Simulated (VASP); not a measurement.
**GaAs: single point with PBE**

The system is GaAs, a slab with vacuum.

```
CELL_PARAMETERS angstrom
4.18300 0.00000 0.00000
-2.09150 3.62258 0.00000
0.00000 0.00000 28.00000
ATOMIC_POSITIONS crystal
Ga 0.33333 0.66667 0.51020
As 0.66667 0.33333 0.48980
```

```json
{
 "Program": "VASP 6.6.1",
 "Task": "single point",
 "Functional": "PBE",
 "Potentials or basis": "VASP PAW PBE potentials, release 64 (Ga_d, As)",
 "Cutoff": "400 eV",
 "k mesh": "9 × 9 × 1",
 "Occupations": "gaussian, width 0.02 eV",
 "Spin": "no spin polarisation"
}
```

```
Largest force          : 0.101 eV/Å
Band gap on the k mesh : 0.49 eV (least direct gap 0.79 eV)
```

Forces on the atoms (eV/Å):
```
Ga   0.000  0.000 -0.101
As   0.000  0.000  0.101
```

Levels at points of the mesh, in eV from the valence-band top:
| k point | band 6 | band 7 | band 8 | band 9 | band 10 | band 11 | band 12 | band 13 |
| --- | --- | --- | --- | --- | --- | --- | --- | --- |
| (0.00, 0.00, 0.00) | -10.81 | -2.41 | -0.30 | -0.30 | 0.49 | 3.42 | 4.71 | 4.71 |

Wall time 81 s on 1 thread of Intel Xeon 8481C (shared host), peak memory 0.39 GiB.

Caveat: semilocal functionals underestimate gaps, and a narrow one can read as zero.
